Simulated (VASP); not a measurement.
CO2: relaxation of cell and atoms with PBEsol

The system is CO2.

```xyz
12
Lattice="5.6300 0.0000 0.0000 0.0000 5.6300 0.0000 0.0000 0.0000 5.6300" Properties=species:S:1:pos:R:3 pbc="T T T"
C     0.0000    0.0000    0.0000
C     2.8150    0.0000    2.8150
C     2.8150    2.8150    0.0000
C     0.0000    2.8150    2.8150
O     0.6080    0.6080    0.6080
O     2.2070    5.0220    3.4230
O     3.4230    2.2070    5.0220
O     5.0220    3.4230    2.2070
O     5.0220    5.0220    5.0220
O     3.4230    0.6080    2.2070
O     2.2070    3.4230    0.6080
O     0.6080    2.2070    3.4230
```

```yaml
Program: VASP 6.6.1
Task: relaxation of cell and atoms
Functional: PBEsol
Potentials_or_basis: VASP PAW PBE potentials, release 64 (C, O)
Cutoff: 600 eV
k_mesh: 4 × 4 × 4
Occupations: gaussian, width 0.1 eV
Spin: no spin polarisation
Target_pressure: 5.9 GPa
Dipole_correction: no
Further_INCAR_settings: ALGO = Normal; EDIFF = 1e-06; IBRION = 2; EDIFFG = -0.05; NSW = 80; ISIF = 3
```

```
Relaxed volume                                             : 10.95 Å³/atom
Relaxed cell                                               : a = 5.084 Å, b = 5.084 Å, c = 5.084 Å, α = 90.00°, β = 90.00°, γ = 90.00°
Space group after relaxing (to 0.1 Å)                      : Pa-3 (No. 205)
Energy change on relaxing (the run minimises the enthalpy) : -618.0 meV/atom
Ionic steps                                                : 26
Pressure after relaxing                                    : 5.9 GPa
Largest force after relaxing                               : 0.004 eV/Å
Band gap on the k mesh                                     : 7.02 eV
```

Forces in eV/Å, atoms in the order of the input:
```
C    0.000  0.000  0.000
C    0.000  0.000  0.000
C    0.000  0.000  0.000
C    0.000  0.000  0.000
O   -0.002 -0.002 -0.002
O    0.002  0.002 -0.002
O   -0.002  0.002  0.002
O    0.002 -0.002  0.002
O    0.002  0.002  0.002
O   -0.002 -0.002  0.002
O    0.002 -0.002 -0.002
O   -0.002  0.002 -0.002
```

The path:
| step | energy change (eV) | largest force (eV/Å) | pressure (GPa) | volume (Å³) |
| --- | --- | --- | --- | --- |
| 1 | 0.0000 | 19.0705 | 47.47 | 178.45 |
| 2 | 59.9849 | 1.7904 | -16.42 | 297.81 |
| 3 | 54.0420 | 3.4699 | -19.15 | 273.35 |
| 4 | 43.6357 | 6.9681 | -26.42 | 249.20 |
| 5 | 14.6999 | 11.3286 | -34.73 | 211.86 |
| 6 | -1.2043 | 9.3658 | -27.11 | 194.68 |
| 7 | -6.6462 | 5.1074 | -14.39 | 186.45 |
| 8 | -7.8760 | 1.5191 | -4.25 | 182.42 |
| 9 | -7.9652 | 0.4167 | 1.08 | 180.71 |
| 10 | -7.9507 | 0.6545 | 2.11 | 171.53 |
| 11 | -7.6827 | 1.6607 | 8.00 | 145.88 |
| 12 | -4.2428 | 4.9600 | 46.48 | 102.51 |
| 13 | -7.2189 | 3.4023 | 15.87 | 137.27 |
| 14 | -7.2376 | 3.2045 | 15.47 | 136.47 |
| 15 | -7.2727 | 2.6321 | 14.28 | 134.07 |
| 16 | -7.2511 | 1.5526 | 12.19 | 129.36 |
| 17 | -6.8532 | 0.3591 | 9.13 | 120.27 |
| 18 | -7.1474 | 0.8321 | 11.06 | 125.75 |
| 19 | -7.1391 | 0.7834 | 10.96 | 125.53 |
| 20 | -7.1783 | 0.7129 | 10.39 | 126.25 |
| 21 | -7.2868 | 0.5038 | 8.76 | 128.42 |
| 22 | -7.4657 | 0.1017 | 5.82 | 132.85 |
| 23 | -7.4370 | 0.1741 | 6.32 | 132.04 |
| 24 | -7.4301 | 0.1111 | 6.15 | 131.83 |
| 25 | -7.4093 | 0.0592 | 5.73 | 131.25 |
| 26 | -7.4163 | 0.0042 | 5.86 | 131.44 |

Final structure:
```
C O
1.0
     5.08441    0.00000    0.00000
     0.00000    5.08441    0.00000
     0.00000    0.00000    5.08441
C O
4 8
Cartesian
  0.0000 0.0000 0.0000
  2.5422 0.0000 2.5422
  2.5422 2.5422 0.0000
  0.0000 2.5422 2.5422
  0.6752 0.6752 0.6752
  1.8671 4.4093 3.2174
  3.2174 1.8671 4.4093
  4.4093 3.2174 1.8671
  4.4093 4.4093 4.4093
  3.2174 0.6752 1.8671
  1.8671 3.2174 0.6752
  0.6752 1.8671 3.2174
```

Levels at points of the mesh, in eV from the valence-band top:
```
           k point  band 30  band 31  band 32  band 33  band 34  band 35
(0.00, 0.00, 0.00)    -0.40     0.00     0.00     7.02     7.47     7.47
(0.50, 0.00, 0.00)    -0.58    -0.12    -0.12     7.40     7.40     7.80
(0.50, 0.50, 0.00)    -0.50    -0.50    -0.50     7.40     7.40     7.40
(0.50, 0.50, 0.50)    -0.62    -0.62    -0.62     7.34     7.34     7.34
```

Run time: 32 min on 1 thread of Oxide Virtual Turin-like Processor, with other jobs on the host, peak memory 0.33 GiB.

Caveat: the cell is relaxed towards a set pressure, so the run minimises the enthalpy, not the energy; the volume moved by over 15 % at a fixed basis, so the end points are rough; this functional lacks dispersion, which holds the molecules together, so the pressure and a relaxed volume are unreliable; the PAW data sets were made with another functional, which shifts forces and pressure a little. A k mesh can miss the band edges.
